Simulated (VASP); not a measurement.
Wanted: the native input for a VASP 6.6.1 run.

```
Task                   : single point
Functional             : PBEsol
Potentials or basis    : VASP PAW PBE potentials, release 64 (In_d, Ga_d, As)
Cutoff                 : 500 eV
k mesh                 : 12 × 12 × 12
Occupations            : gaussian, width 0.15 eV
Spin                   : no spin polarisation
Dipole correction      : no
Further INCAR settings : ALGO = Normal; EDIFF = 1e-06; NBANDS = 26
```

The structure of InGaAs2 lies in POSCAR:

```
InGaAs2
1.0
    2.1804500000      1.2588833945      6.8085588006
   -2.1804500000      1.2588833945      6.8085588006
    0.0000000000     -2.5177667889      6.8085588006
In Ga As
1 1 2
Direct
    0.6243506465      0.6243506465      0.6243506465
    0.1249907377      0.1249907377      0.1249907377
    0.0052661235      0.0052661235      0.0052661235
    0.4953934923      0.4953934923      0.4953934923
```

The input as run:

INCAR

```
ALGO = Normal
EDIFF = 1E-6
ENCUT = 500
GGA = PS
GGA_COMPAT = F
ISIF = 2
ISMEAR = 0
LASPH = T
LCHARG = F
LREAL = F
LWAVE = F
NBANDS = 26
NELM = 120
PREC = Accurate
SIGMA = 0.15
```

KPOINTS

```
k-points
0
Gamma
  12 12 12
```

Potentials or basis: VASP PAW PBE potentials, release 64 (In_d, Ga_d, As).

Run with:

```bash
$ cat potpaw_PBE.64/In_d/POTCAR potpaw_PBE.64/Ga_d/POTCAR potpaw_PBE.64/As/POTCAR > POTCAR
$ mpirun -np 1 vasp_std > vasp.out
```

Results of the run:

```
Pressure               : -4.4 GPa
Largest force          : 0.421 eV/Å
Band gap on the k mesh : zero (filled and empty bands touch)
```

Caveat: the cell stands under tension; semilocal functionals underestimate gaps, and a narrow one can read as zero; the PAW data sets were made with another functional, which shifts forces and pressure a little; spin-orbit coupling is left out, which moves the levels of the heavy elements.

Wall time 17 min on 1 thread of Oxide Virtual Turin-like Processor, on a shared host, peak memory 0.77 GiB.
